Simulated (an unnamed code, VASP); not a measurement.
# BAs in VASP and in the unnamed code

The input POSCAR:

```
BAs
1.0
    0.0000000000      2.3918699019      2.3918699019
    2.3918699019      0.0000000000      2.3918699019
    2.3918699019      2.3918699019      0.0000000000
B As
1 1
Direct
    0.0000000000      0.0000000000      0.0000000000
    0.2500000000      0.2500000000      0.2500000000
```

INCAR.step1

```
SYSTEM = BAs
PREC = Accurate ; ENCUT = 520
EDIFF = 1E-5 ; ISMEAR = 0
SIGMA = 0.01 ; LREAL = .False.
LASPH = .True. ; NELM = 100
ALGO = Normal ; ISIF = 2
LWAVE = .True. ; LCHARG = .False.
GGA = PE ; NBANDS = 11
```

The input INCAR.step2:

```
SYSTEM = BAs
PREC = Accurate ; ENCUT = 520
EDIFF = 1E-6 ; ISMEAR = 0
SIGMA = 0.01 ; LREAL = .False.
LASPH = .True. ; NELM = 100
ALGO = Normal ; ISIF = 2
LWAVE = .False. ; LCHARG = .False.
GGA = PE ; LHFCALC = .True.
HFSCREEN = 0.2079 ; PRECFOCK = Normal
ISTART = 1 ; NBANDS = 11
```

Contents of KPOINTS:

```
regular mesh
0
Gamma
  6 6 6
  0 0 0
```

Input for the unnamed code:

```yaml
crystal:
  lattice:
    - [0.0, 2.3918699019, 2.3918699019]
    - [2.3918699019, 0.0, 2.3918699019]
    - [2.3918699019, 2.3918699019, 0.0]
  atoms:
    - { symbol: B, position: [0.0, 0.0, 0.0] }
    - { symbol: As, position: [0.25, 0.25, 0.25] }
kpoints:
  mp_grid: { grid: [6, 6, 6] }
  band_path:
    path:
      - [0.0, 0.0, 0.0]
      - [-0.5, -0.5, 0.0]
      - [-0.375, -0.375, 0.25]
      - [-0.375, 0.0, 0.375]
      - [0.0, 0.0, 0.5]
      - [-0.5, -0.25, 0.25]
      - [0.0, 0.398437, 0.398438]
    npoints: 1
hamiltonian:
  xc: hse06
scf:
  occupations: { method: fixed }
  n_extra_bands: 4
output:
  forces: true
  stress: true
  eigenvalues: true
  write_density: true
  write_potential: true
  elf: true
  volumetric_format: npy
```

Alike in both runs: task single point; functional HSE06; k mesh 6 × 6 × 6; no spin polarisation.

|  | VASP | unnamed code |
| --- | --- | --- |
| version | VASP 6.6.1 | unnamed code |
| potentials or method | VASP PAW PBE potentials, release 64 (B, As) | plane waves, PAW |
| plane-wave cutoff (eV) | 520 | 420 |
| occupations | gaussian, width 0.01 eV | fixed |
| valence electrons in the cell | 8 | 18 |

VASP gave:

| Property | Result |
| --- | --- |
| gap on the k mesh at the Fermi level (eV) | 1.95 |
| pressure (GPa) | -1.2 |

Question: Estimate the unnamed code's values.

Answer: gap on the k mesh at the Fermi level (eV): 1.94; pressure (GPa): -1.1.

VASP's potentials hold 8 valence electrons a cell and the unnamed code's 18, so a difference there can come from the potentials and not from the codes. The unnamed code's warnings: stress exchange threshold loose, stress scf threshold loose.

Run times:

|  | VASP | unnamed code |
| --- | --- | --- |
| wall time | not given | 30 s |
| run on | 1 core | 4 threads |
| processor | Intel Xeon Platinum 8259CL (Skylake/Cascade Lake) | Intel Xeon Platinum 8259CL (Skylake/Cascade Lake) |
| launch command | `mpirun -np 1 vasp_std > vasp.out` | `dft run input.yaml --threads 4 --pin off --max-ram 4608MiB --backend cpu --events-out ev --progress --plain --runs-dir out` |

Each time is that of a single run on a shared host, so it is rough. A time includes anything else that the run computed. The unnamed code was a development build. These times show the scale of the cost.
